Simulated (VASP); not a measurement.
Wanted: the native input for a VASP 6.6.1 run.

```yaml
Task: single point
Functional: BLYP
Potentials_or_basis: VASP PAW PBE potentials, release 64 (Sn_d, Te)
Cutoff: 500 eV
k_mesh: 5 × 5 × 5, shifted
Occupations: fermi-dirac, width 0.05 eV
Spin: no spin polarisation
Dipole_correction: no
Further_INCAR_settings: ALGO = Normal; EDIFF = 1e-06; NBANDS = 17; ISYM = -1
```

The structure of SnTe lies in POSCAR:

```
SnTe
1.0
    0.0000000000      3.6111460000      3.6111460000
    3.6111460000      0.0000000000      3.6111460000
    3.6111460000      3.6111460000      0.0000000000
Sn Te
1 1
Direct
    0.0000000000      0.0000000000      0.0000000000
    0.7500000000      0.7500000000      0.7500000000
```

One way to write it, as run:

INCAR

```
SYSTEM = SnTe
AGGAC    = 1.0          
AGGAX    = 1.0          
ALDAC    = 0.0          
ALDAX    = 1.0          
ALGO     = Normal         ! electronic algorithm
EDIFF    = 1E-6           ! SCF threshold, eV
ENCUT    = 500            ! plane-wave cutoff, eV
GGA      = B5             ! functional
GGA_COMPAT= .False.      
ISIF     = 2              ! what is computed and relaxed
ISMEAR   = -1             ! smearing method
ISYM     = -1           
LASPH    = .True.         ! aspherical terms in the spheres
LCHARG   = .True.         ! write CHGCAR
LELF     = .True.         ! ELF
LREAL    = .False.        ! projectors in reciprocal space
LVHAR    = .True.       
LWAVE    = .False.        ! write WAVECAR
NBANDS   = 17             ! bands
NELM     = 120            ! most SCF steps
PREC     = Accurate       ! precision mode
SIGMA    = 0.05           ! smearing width, eV
```

KPOINTS

```
explicit points
63
Reciprocal
  0.10000000   0.10000000   0.10000000 2
  0.10000000   0.10000000   0.30000000 2
  0.10000000   0.10000000   0.50000000 2
  0.10000000   0.10000000   0.70000000 2
  0.10000000   0.10000000   0.90000000 2
  0.10000000   0.30000000   0.10000000 2
  0.10000000   0.30000000   0.30000000 2
  0.10000000   0.30000000   0.50000000 2
  0.10000000   0.30000000   0.70000000 2
  0.10000000   0.30000000   0.90000000 2
  0.10000000   0.50000000   0.10000000 2
  0.10000000   0.50000000   0.30000000 2
  0.10000000   0.50000000   0.50000000 2
  0.10000000   0.50000000   0.70000000 2
  0.10000000   0.50000000   0.90000000 2
  0.10000000   0.70000000   0.10000000 2
  0.10000000   0.70000000   0.30000000 2
  0.10000000   0.70000000   0.50000000 2
  0.10000000   0.70000000   0.70000000 2
  0.10000000   0.70000000   0.90000000 2
  0.10000000   0.90000000   0.10000000 2
  0.10000000   0.90000000   0.30000000 2
  0.10000000   0.90000000   0.50000000 2
  0.10000000   0.90000000   0.70000000 2
  0.10000000   0.90000000   0.90000000 2
  0.30000000   0.10000000   0.10000000 2
  0.30000000   0.10000000   0.30000000 2
  0.30000000   0.10000000   0.50000000 2
  0.30000000   0.10000000   0.70000000 2
  0.30000000   0.10000000   0.90000000 2
  0.30000000   0.30000000   0.10000000 2
  0.30000000   0.30000000   0.30000000 2
  0.30000000   0.30000000   0.50000000 2
  0.30000000   0.30000000   0.70000000 2
  0.30000000   0.30000000   0.90000000 2
  0.30000000   0.50000000   0.10000000 2
  0.30000000   0.50000000   0.30000000 2
  0.30000000   0.50000000   0.50000000 2
  0.30000000   0.50000000   0.70000000 2
  0.30000000   0.50000000   0.90000000 2
  0.30000000   0.70000000   0.10000000 2
  0.30000000   0.70000000   0.30000000 2
  0.30000000   0.70000000   0.50000000 2
  0.30000000   0.70000000   0.70000000 2
  0.30000000   0.70000000   0.90000000 2
  0.30000000   0.90000000   0.10000000 2
  0.30000000   0.90000000   0.30000000 2
  0.30000000   0.90000000   0.50000000 2
  0.30000000   0.90000000   0.70000000 2
  0.30000000   0.90000000   0.90000000 2
  0.50000000   0.10000000   0.10000000 2
  0.50000000   0.10000000   0.30000000 2
  0.50000000   0.10000000   0.50000000 2
  0.50000000   0.10000000   0.70000000 2
  0.50000000   0.10000000   0.90000000 2
  0.50000000   0.30000000   0.10000000 2
  0.50000000   0.30000000   0.30000000 2
  0.50000000   0.30000000   0.50000000 2
  0.50000000   0.30000000   0.70000000 2
  0.50000000   0.30000000   0.90000000 2
  0.50000000   0.50000000   0.10000000 2
  0.50000000   0.50000000   0.30000000 2
  0.50000000   0.50000000   0.50000000 1
```

Potentials or basis: VASP PAW PBE potentials, release 64 (Sn_d, Te).

Command:

```bash
$ cat potpaw_PBE.64/Sn_d/POTCAR potpaw_PBE.64/Te/POTCAR > POTCAR
$ mpirun -np 1 vasp_std > vasp.out
```

It gave:

```json
{
 "Pressure": "1.6 GPa",
 "Band gap on the k mesh": "0.47 eV (least direct gap 0.90 eV)"
}
```

Caveat: semilocal functionals underestimate gaps, and a narrow one can read as zero; the PAW data sets were made with another functional, which shifts forces and pressure a little; spin-orbit coupling is left out, which moves the levels of the heavy elements; a shifted mesh leaves out Γ, where band edges can lie.

Wall time 2.9 min on 1 thread of Intel Xeon 8259CL, on a shared host, peak memory 0.26 GiB.
